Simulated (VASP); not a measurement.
Input of a VASP 6.6.1 run:

INCAR

```
SYSTEM = TiC3
PREC = Accurate ; ENCUT = 600
EDIFF = 1E-7 ; ISMEAR = 0
SIGMA = 0.2 ; LREAL = .False.
LASPH = .True. ; NELM = 120
ALGO = Normal ; ISIF = 3
LWAVE = .False. ; LCHARG = .False.
GGA = PE ; IBRION = 2
NSW = 36 ; EDIFFG = -0.08
GGA_COMPAT = .False. ; NELMIN = 4
```

The input KPOINTS:

```
Automatic mesh
0
Gamma
  5 5 5
  0 0 0
```

Contents of POSCAR:

```
TiC3
1.0
    3.7100942500      0.0000000000      0.0000000000
    0.0000000000      3.7100942500      0.0000000000
    0.0000000000      0.0000000000      4.1281356100
Ti C
1 3
Direct
    0.0000000000      0.0000000000      0.5000000000
    0.0000000000      0.0000000000      0.0000000000
    0.0000000000      0.5000000000      0.5000000000
    0.5000000000      0.0000000000      0.5000000000
```

Potentials or basis: VASP PAW PBE potentials, release 64 (Ti_sv, C).

Run with:

```bash
$ cat potpaw_PBE.64/Ti_sv/POTCAR potpaw_PBE.64/C/POTCAR > POTCAR
$ mpirun -np 1 vasp_std > vasp.out
```

Task: Estimate the relaxed volume.

Result: 16.58 Å³/atom.

Task: Estimate the space group after relaxing (to 0.1 Å).

Result: Pm-3m (No. 221).

Task: Estimate the band gap on the k mesh.

Result: Zero (bands 12 and 13 overlap by 3.54 eV).

Stress tensor (GPa, compression positive):
```
0.04 0.00 0.00
0.00 0.04 0.00
0.00 0.00 0.34
```

Caveat: the volume moved by over 15 % at a fixed basis, so the end points are rough.

The PBE cell relaxation behind this (4 atoms in its input) took 1.7 min of wall time on one MPI rank of Intel Xeon (Emerald Rapids). The host was shared with other jobs, which can slow a run.
